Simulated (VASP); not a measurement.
# CoSi4Ru3 (P4/mmm) in VASP: single point with PBE

Aim: the single point of CoSi4Ru3 with PBE.

Program: VASP 6.6.1. These are calculated values, not measurements. Logs are shortened: lines on timing, memory, paths and dates and some standing lists are left out, and cuts for length are marked.

## 1. The cell of the first run

The structure is tetragonal, space group P4/mmm (No. 123). Conventional cell: a = 5.795 Å, b = 5.795 Å, c = 2.924 Å, α = 90.00°, β = 90.00°, γ = 90.00°. Si (site symmetry m2m) has 2 Co at 2.48 Å and 6 Ru at 2.52 to 2.55 Å and 6 Si at 2.84 to 2.96 Å within 3.3 Å. Within 3.3 Å of Co (site symmetry 4/mmm) lie 8 Si at 2.48 Å and 4 Ru at 2.90 Å and 2 Co at 2.92 Å. Ru (site symmetry 4/mmm) has 8 Si at 2.55 Å and 6 Ru at 2.90 to 2.92 Å within 3.4 Å. Within 3.3 Å of Ru (site symmetry mmm) lie 8 Si at 2.52 Å and 2 Co at 2.90 Å and 4 Ru at 2.90 to 2.92 Å.

## 2. Single point, PBE, collinear spin, ferromagnetic start

The input, INCAR:

```
SYSTEM = CoSi4Ru3
PREC = Accurate ; ENCUT = 520
EDIFF = 1E-7 ; ISMEAR = 0
SIGMA = 0.1 ; LREAL = .False.
LASPH = .True. ; NELM = 150
ALGO = Normal ; ISIF = 2
LWAVE = .False. ; LCHARG = .False.
ISPIN = 2 ; MAGMOM = 0 0 0 0 0.68 0 0 0
LORBIT = 11 ; LMAXMIX = 4
GGA = PE ; NBANDS = 48
```

The input, KPOINTS:

```
regular mesh
0
Gamma
  4 4 6
  0 0 0
```

The input, POSCAR:

```
CoSi4Ru3
1.0
    5.7951859000      0.0000000000      0.0000000000
    0.0000000000      5.7951859000      0.0000000000
    0.0000000000      0.0000000000      2.9240510000
Si Co Ru
4 1 3
Direct
    0.7446370000      0.7446370000      0.5000000000
    0.7446370000      0.2553630000      0.5000000000
    0.2553630000      0.7446370000      0.5000000000
    0.2553630000      0.2553630000      0.5000000000
    0.5000000000      0.5000000000      0.0000000000
    0.0000000000      0.0000000000      0.0000000000
    0.0000000000      0.5000000000      0.0000000000
    0.5000000000      0.0000000000      0.0000000000
```

Potentials or basis: VASP PAW PBE potentials, release 64 (Si, Co, Ru_pv).

Run with:

```bash
> cat potpaw_PBE.64/Si/POTCAR potpaw_PBE.64/Co/POTCAR potpaw_PBE.64/Ru_pv/POTCAR > POTCAR
> mpirun -np 1 vasp_std > vasp.out
```

OUTCAR:

```text
SYSTEM = CoSi4Ru3
   PREC = Accurate
   ENCUT = 520
   EDIFF = 1E-7
   ISMEAR = 0
   LREAL = .False.
   LASPH = .True.
   NELM = 150
   ISIF = 2
   ISPIN = 2
   LORBIT = 11
   GGA = PE

 ion  position               nearest neighbor table
   1  0.745  0.745  0.500-   5 2.48   5 2.48   8 2.52   7 2.52   7 2.52   8 2.52   6 2.55   6 2.55
                             2 2.84   3 2.84   3 2.96   2 2.96
   2  0.745  0.255  0.500-   5 2.48   5 2.48   8 2.52   7 2.52   7 2.52   8 2.52   6 2.55   6 2.55
                             1 2.84   4 2.84   4 2.96   1 2.96
   3  0.255  0.745  0.500-   5 2.48   5 2.48   8 2.52   7 2.52   7 2.52   8 2.52   6 2.55   6 2.55
                             1 2.84   4 2.84   4 2.96   1 2.96
   4  0.255  0.255  0.500-   5 2.48   5 2.48   8 2.52   7 2.52   7 2.52   8 2.52   6 2.55   6 2.55
                             2 2.84   3 2.84   3 2.96   2 2.96
   5  0.500  0.500  0.000-   1 2.48   2 2.48   3 2.48   4 2.48   1 2.48   2 2.48   3 2.48   4 2.48
                             7 2.90   8 2.90   8 2.90   7 2.90
   6  0.000  0.000  0.000-   1 2.55   2 2.55   3 2.55   4 2.55   1 2.55   2 2.55   3 2.55   4 2.55
                             7 2.90   8 2.90   7 2.90   8 2.90
   7  0.000  0.500  0.000-   1 2.52   2 2.52   3 2.52   4 2.52   1 2.52   2 2.52   3 2.52   4 2.52
                             5 2.90   6 2.90   6 2.90   5 2.90
   8  0.500  0.000  0.000-   1 2.52   2 2.52   3 2.52   4 2.52   1 2.52   2 2.52   3 2.52   4 2.52
                             5 2.90   6 2.90   5 2.90   6 2.90

  LATTYP: Found a simple tetragonal cell.
 ALAT       =     5.7951859000
 C/A-ratio  =     0.5045655222

  Lattice vectors:

 A1 = (   5.7951859000,   0.0000000000,   0.0000000000)
 A2 = (   0.0000000000,   5.7951859000,   0.0000000000)
 A3 = (   0.0000000000,   0.0000000000,   2.9240510000)

Analysis of symmetry for initial positions (statically):
=====================================================================
 Subroutine PRICEL returns:
 Original cell was already a primitive cell.

 Routine SETGRP: Setting up the symmetry group for a
 simple tetragonal supercell.

 Subroutine GETGRP returns: Found 16 space group operations
 (whereof 16 operations were pure point group operations)
 out of a pool of 16 trial point group operations.

The static configuration has the point symmetry D_4h.

Analysis of symmetry for dynamics (positions and initial velocities):
=====================================================================
 Subroutine PRICEL returns:
 Original cell was already a primitive cell.

 Routine SETGRP: Setting up the symmetry group for a
 simple tetragonal supercell.

 Subroutine GETGRP returns: Found 16 space group operations
 (whereof 16 operations were pure point group operations)
 out of a pool of 16 trial point group operations.

The dynamic configuration has the point symmetry D_4h.

Analysis of structural, dynamic, and magnetic symmetry:
=====================================================================
 Subroutine PRICEL returns:
 Original cell was already a primitive cell.

 Routine SETGRP: Setting up the symmetry group for a
 simple tetragonal supercell.

 Subroutine GETGRP returns: Found 16 space group operations
 (whereof 16 operations were pure point group operations)
 out of a pool of 16 trial point group operations.

The overall configuration has the point symmetry D_4h.

 Subroutine INISYM returns: Found 16 space group operations
 (whereof 16 operations are pure point group operations),
 and found     1 'primitive' translations

----------------------------------------------------------------------------------------

                                     Primitive cell

  volume of cell :      98.2019

  direct lattice vectors                    reciprocal lattice vectors
     5.795185900  0.000000000  0.000000000     0.172557018  0.000000000  0.000000000
     0.000000000  5.795185900  0.000000000     0.000000000  0.172557018  0.000000000
     0.000000000  0.000000000  2.924051000     0.000000000  0.000000000  0.341991299

  length of vectors
     5.795185900  5.795185900  2.924051000     0.172557018  0.172557018  0.341991299

  position of ions in fractional coordinates (direct lattice)
     0.744637000  0.744637000  0.500000000
     0.744637000  0.255363000  0.500000000
     0.255363000  0.744637000  0.500000000
     0.255363000  0.255363000  0.500000000
     0.500000000  0.500000000  0.000000000
[... 77 lines left out ...]
   ISTART =      0    job   : 0-new  1-cont  2-samecut
   ICHARG =      2    charge: 1-file 2-atom 10-const
   ISPIN  =      2    spin polarized calculation?
   LNONCOLLINEAR =      F non collinear calculations
   LSORBIT =      F    spin-orbit coupling
   LASPH  =      T    aspherical Exc in radial PAW
   ENCUT  =  520.0 eV  38.22 Ry    6.18 a.u.  10.78 10.78  5.44*2*pi/ulx,y,z
   NELM   =    150;   NELMIN=  2; NELMDL= -5     # of ELM steps
   EDIFF  = 0.1E-06   stopping-criterion for ELM
   LREAL  =      F    real-space projection
   EDIFFG = 0.1E-05   stopping-criterion for IOM
   NSW    =      0    number of steps for IOM
   IBRION =     -1    ionic relax: 0-MD 1-quasi-New 2-CG
   NFREE  =      0    steps in history (QN), initial steepest desc. (CG)
   ISIF   =      2    stress and relaxation
   ISYM   =      2    0-nonsym 1-usesym 2-fastsym
   POTIM  = 0.5000    time-step for ionic-motion
   TEBEG  =    0.0;   TEEND  =   0.0 temperature during run
   PSTRESS=    0.0 pullay stress
   NELECT =      67.0000    total number of electrons
   NUPDOWN=      -1.0000    fix difference up-down
   EMIN   =  10.00;   EMAX   =-10.00  energy-range for DOS
   EFERMI =   0.00;   METHOD = LEGACY
   ISMEAR =     0;   SIGMA  =   0.10  broadening in eV -4-tet -1-fermi 0-gaus
   EFERMI_NEDOS =   21; number of points for ismear=-14 and -15
   IALGO  =     38    algorithm
   IMIX   =      4    mixing-type and parameters
     AMIX     =   0.40;   BMIX     =  1.00
     AMIX_MAG =   1.60;   BMIX_MAG =  1.00
  volume/ion in A,a.u.               =      12.28        82.84
  Fermi-wavevector in a.u.,A,eV,Ry     =   1.441208  2.723487 28.260379  2.077079
  Thomas-Fermi vector in A             =   2.559866
   LORBIT       =     11    0 simple, 1 ext, 2 COOP (PROOUT), +10 PAW based schemes
   GGA     = PE    functional components
   LHFCALC =     F    Hartree Fock is set to
   AEXX    =    0.0000 exact exchange contribution
   IVDW    =     0    specifies the selected vdW correction
   LEPSILON=     F    determine dielectric tensor
   LRPA    =     F    only Hartree local field effects (RPA)
 spin polarized calculation
 Gauss-broadening in eV      SIGMA  =   0.10
  energy-cutoff  :      520.00
  volume of cell :       98.20
 maximum number of plane-waves:      2668
 NGX is ok and might be reduce to    48

 number of electron      67.0000013 magnetization       0.0002407

 number of electron      67.0000013 magnetization      -0.0000049

 Free energy of the ion-electron system (eV)
  ---------------------------------------------------
  ext. energy  EPLUGINS =         0.00000000
  ---------------------------------------------------
  free energy    TOTEN  =       -60.77040415 eV

  energy without entropy =      -60.75589731  energy(sigma->0) =      -60.76315073

 E-fermi :  12.9818     XC(G=0): -13.0521

 val. band max:       12.9176839241   @ k =   0.0000   0.0000   0.5000
 cond. band min:      13.0048868508   @ k =   0.5000   0.0000   0.3333
 fundamental gap:      0.0872029267
 Fermi energy:        12.9817755527

 spin component 1

 k-point     1 :       0.0000    0.0000    0.0000
  band No.  band energies     occupation
      1     -30.2141      1.00000
      2     -30.2141      1.00000
      3     -30.1573      1.00000
      4     -30.1573      1.00000
      5     -30.0348      1.00000
      6     -30.0328      1.00000
[... 1141 lines left out ...]
     44      19.0620      0.00000
     45      19.0692      0.00000
 Fermi energy:        12.9817755527

 spin component 2

 k-point     1 :       0.0000    0.0000    0.0000
  band No.  band energies     occupation
      1     -30.2140      1.00000
      2     -30.2140      1.00000
      3     -30.1573      1.00000
      4     -30.1573      1.00000
      5     -30.0348      1.00000
      6     -30.0328      1.00000
[... 1141 lines left out ...]
     44      19.0619      0.00000
     45      19.0691      0.00000
 [bands above 45 left out]

------------------------ aborting loop because EDIFF is reached ----------------------------------------

  FORCE on cell =-STRESS in cart. coord.  units (eV):
  Direction    XX          YY          ZZ          XY          YZ          ZX
  --------------------------------------------------------------------------------------
  -------------------------------------------------------------------------------------
  Total       -0.0693872     -0.0693872      0.0972623      0.0000000      0.0000000     -0.0000000
  in kB       -1.1320618     -1.1320618      1.5868482      0.0000000      0.0000000     -0.0000000
  external PRESSURE =      -0.2257585 kB  Pullay stress =       0.0000000 kB

 VOLUME and BASIS-vectors are now :
 -----------------------------------------------------------------------------
  energy-cutoff  :      520.00
  volume of cell :       98.20
      direct lattice vectors                 reciprocal lattice vectors
     5.795185900  0.000000000  0.000000000     0.172557018  0.000000000  0.000000000
     0.000000000  5.795185900  0.000000000     0.000000000  0.172557018  0.000000000
     0.000000000  0.000000000  2.924051000     0.000000000  0.000000000  0.341991299

 POSITION                                       TOTAL-FORCE (eV/Angst)
 -----------------------------------------------------------------------------------
      4.31531      4.31531      1.46203        -0.086075     -0.086075      0.000000
      4.31531      1.47988      1.46203        -0.086075      0.086075      0.000000
      1.47988      4.31531      1.46203         0.086075     -0.086075     -0.000000
      1.47988      1.47988      1.46203         0.086075      0.086075      0.000000
      2.89759      2.89759      0.00000         0.000000      0.000000      0.000000
      0.00000      0.00000      0.00000         0.000000      0.000000      0.000000
      0.00000      2.89759      0.00000         0.000000      0.000000      0.000000
      2.89759      0.00000      0.00000         0.000000      0.000000      0.000000
 -----------------------------------------------------------------------------------
    total drift:                                0.000000      0.000000      0.000000

  FREE ENERGIE OF THE ION-ELECTRON SYSTEM (eV)
  ---------------------------------------------------
  free  energy   TOTEN  =       -60.7704041485 eV

  energy  without entropy=      -60.7558973057  energy(sigma->0) =      -60.76315073

 total charge

# of ion       s       p       d       tot
------------------------------------------
    1        0.734   0.830   0.000   1.565
    2        0.734   0.830   0.000   1.565
    3        0.734   0.830   0.000   1.565
    4        0.734   0.830   0.000   1.565
    5        0.398   0.512   7.524   8.434
    6        0.324   6.295   6.224  12.843
    7        0.339   6.306   6.246  12.892
    8        0.339   6.306   6.246  12.892
--------------------------------------------------
tot          4.337  22.741  26.240  53.318

 magnetization (x)

# of ion       s       p       d       tot
------------------------------------------
    1        0.000  -0.000   0.000   0.000
    2        0.000  -0.000   0.000   0.000
    3        0.000  -0.000   0.000   0.000
    4        0.000  -0.000   0.000   0.000
    5        0.000   0.000  -0.000  -0.000
    6        0.000  -0.000   0.000   0.000
    7        0.000  -0.000   0.000   0.000
    8        0.000  -0.000   0.000   0.000
--------------------------------------------------
tot          0.000   0.000  -0.000  -0.000
```

It took 8.2 min on 1 thread of Intel Xeon Platinum 8259CL at 2.50GHz (Skylake/Cascade Lake), shared host; peak memory 0.37 GiB.

Results:

- Free energy: -60.7704 eV
- Pressure: 0.0 GPa
- Largest force: 0.122 eV/Å
- Net moment: 0.00 μB per cell
- Valence electrons inside the program's atomic spheres: Si 1.56; Co 8.43; Ru 12.84, 12.89 (each value once)

Forces in eV/Å, atoms in the order of the input:
```
Si  -0.086 -0.086  0.000
Si  -0.086  0.086  0.000
Si   0.086 -0.086  0.000
Si   0.086  0.086  0.000
Co   0.000  0.000  0.000
Ru   0.000  0.000  0.000
Ru   0.000  0.000  0.000
Ru   0.000  0.000  0.000
```

Stress tensor (GPa, compression positive):
```
-0.11  0.00  0.00
 0.00 -0.11  0.00
 0.00  0.00  0.16
```

Levels at points of the mesh, in eV from the Fermi level:
Spin up:
```csv
k point,band 30,band 31,band 32,band 33,band 34,band 35,band 36,band 37,band 38,band 39
"(0.00, 0.00, 0.00)",-1.16,-1.03,-0.69,-0.69,-0.18,0.71,1.00,2.39,2.67,2.67
"(0.50, 0.00, 0.00)",-1.68,-1.65,-1.12,-0.73,-0.17,0.34,0.80,1.01,3.48,4.56
"(0.50, 0.50, 0.00)",-1.95,-1.87,-1.64,-1.64,0.11,1.27,1.27,1.38,1.86,2.13
"(0.00, 0.00, 0.50)",-2.10,-0.77,-0.51,-0.06,0.68,0.71,0.91,2.40,2.40,2.40
"(0.50, 0.00, 0.50)",-0.49,-0.34,-0.31,-0.31,-0.08,0.07,0.14,0.43,0.68,0.91
"(0.50, 0.50, 0.50)",-1.81,-1.14,-1.14,-0.83,-0.29,1.15,1.15,1.16,1.83,1.83
```
Spin down:
| k point | band 32 | band 33 | band 34 | band 35 | band 36 | band 37 |
| --- | --- | --- | --- | --- | --- | --- |
| (0.00, 0.00, 0.00) | -0.69 | -0.69 | -0.18 | 0.71 | 1.00 | 2.39 |
| (0.50, 0.00, 0.00) | -1.12 | -0.73 | -0.17 | 0.34 | 0.80 | 1.01 |
| (0.50, 0.50, 0.00) | -1.64 | -1.64 | 0.11 | 1.27 | 1.27 | 1.38 |
| (0.00, 0.00, 0.50) | -0.51 | -0.06 | 0.68 | 0.71 | 0.91 | 2.40 |
| (0.50, 0.00, 0.50) | -0.31 | -0.31 | -0.08 | 0.07 | 0.14 | 0.43 |
| (0.50, 0.50, 0.50) | -1.14 | -0.83 | -0.29 | 1.15 | 1.15 | 1.16 |

Caveat: the moments typed at the start vanished in this run.
